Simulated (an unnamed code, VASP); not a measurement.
One calculation of Ti, two programs

INCAR

```
SYSTEM = Ti
PREC = Accurate
ENCUT = 520
EDIFF = 1E-6
ISMEAR = 0
SIGMA = 0.15
LREAL = .FALSE.
LASPH = .TRUE.
NELM = 100
ALGO = Fast
ISIF = 2
LWAVE = .FALSE.
LCHARG = .FALSE.
GGA = PE
NBANDS = 19
```

The input KPOINTS:

```
regular mesh
0
G
  18 18 10
  0 0 0
```

The input POSCAR:

```
Ti
1.0
    2.9382568838      0.0000000000      0.0000000000
   -1.4691284419      2.5446051042      0.0000000000
    0.0000000000      0.0000000000      4.6505573013
Ti
2
Direct
    0.2567573194      0.6666666667      0.2500000000
    0.7432426806      0.3333333333      0.7500000000
```

Input for the unnamed code:

```yaml
crystal:
  lattice:
    - [2.9382568838, 0.0, 0.0]
    - [-1.4691284419, 2.5446051042, 0.0]
    - [0.0, 0.0, 4.6505573013]
  atoms:
    - { symbol: Ti, position: [0.2567573194, 0.6666666667, 0.25] }
    - { symbol: Ti, position: [0.7432426806, 0.3333333333, 0.75] }
basis:
  ecutwfc: 520.0
kpoints:
  mp_grid: { grid: [18, 18, 10] }
hamiltonian:
  xc: pbe
  pseudopotentials: { kind: paw, paw: { folder: soft_1 } }
scf:
  occupations: { method: gaussian, width: 0.15 }
output:
  forces: true
  stress: true
  eigenvalues: true
```

Change from the starting cell: mode 4 frozen in at -0.225 Å, equal normal strain along x, y and z +0.0000.

Alike in both runs: task single point; functional PBE; k mesh 18 × 18 × 10; occupations gaussian, width 0.15 eV; no spin polarisation.

|  | VASP | unnamed code |
| --- | --- | --- |
| version | VASP 6.6.1 | unnamed code |
| potentials or method | VASP PAW PBE potentials, release 64 (Ti_sv) | scalar-relativistic, plane waves, PAW |
| plane-wave cutoff (eV) | 520 | 520 |
| valence electrons in the cell | 24 | 24 |

```tsv
	VASP	unnamed code	unnamed code less VASP
gap on the k mesh at the Fermi level (eV)	none	none	-
pressure (GPa)	-1.1	-0.7	+0.44
traceless stress, the component that is largest in VASP (GPa)	3.96	4.02	+0.060
rms of the force components (eV/Å)	0.254	0.252	-0.0019
```

Atom by atom the forces differ by 0.003 eV/Å (rms over components). A gap of «none» marks a metal or a gap that the smearing closes.

Run times:

- unnamed code: 75 s of wall time on 1 thread of an Arm Neoverse N1, started by `dft run input.yaml --threads 1 --pin off --max-ram 2048MiB --backend cpu --events-out ev --progress --plain --runs-dir out`.

Each run was timed once on a host shared with other jobs, which can slow it. A time includes anything else that the run computed. The unnamed code was a development build. These times show the scale of the cost.
